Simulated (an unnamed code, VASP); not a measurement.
**One calculation of SnSO, two programs**

```
Sn O S
1.0
     3.32716    0.00000    0.00000
    -1.66358    2.88140    0.00000
     0.00000    0.00000   29.50657
Sn O S
1 1 1
Direct
  0.33333 0.66667 0.31171
  0.66667 0.33333 0.34867
  0.66667 0.33333 0.25467
```

Alike in both runs: task single point; functional PBE; k mesh 12 × 12 × 1; occupations fermi-dirac, width 0.02 eV; no spin polarisation.

|  | VASP | unnamed code |
| --- | --- | --- |
| version | VASP 6.6.1 | unnamed code |
| potentials or method | VASP PAW PBE potentials, release 64 (Sn_d, O, S) | plane waves, PAW |
| plane-wave cutoff (eV) | 520 | 420 |
| valence electrons in the cell | 26 | 26 |

|  | VASP | unnamed code | unnamed code less VASP |
| --- | --- | --- | --- |
| rms of the force components (eV/Å) | 0.212 | 0.205 | -0.0065 |

Atom by atom the forces differ by 0.022 eV/Å (rms over components).

Time and hardware:

|  | VASP | unnamed code |
| --- | --- | --- |
| wall time | not given | 8.6 s |
| run on | 1 core | 4 threads |
| processor | AMD EPYC 9755 | Arm Neoverse N1 |
| launch command | `mpirun -np 1 vasp_std > vasp.out` | `dft run input.yaml --threads 4 --pin off --max-ram 5529MiB --backend cpu --events-out ev --progress --plain --runs-dir out` |

Each time is that of a single run on a shared host, so it is rough. A run may also have computed things that aren't shown. The unnamed code was a development build. These times show the scale of the cost.
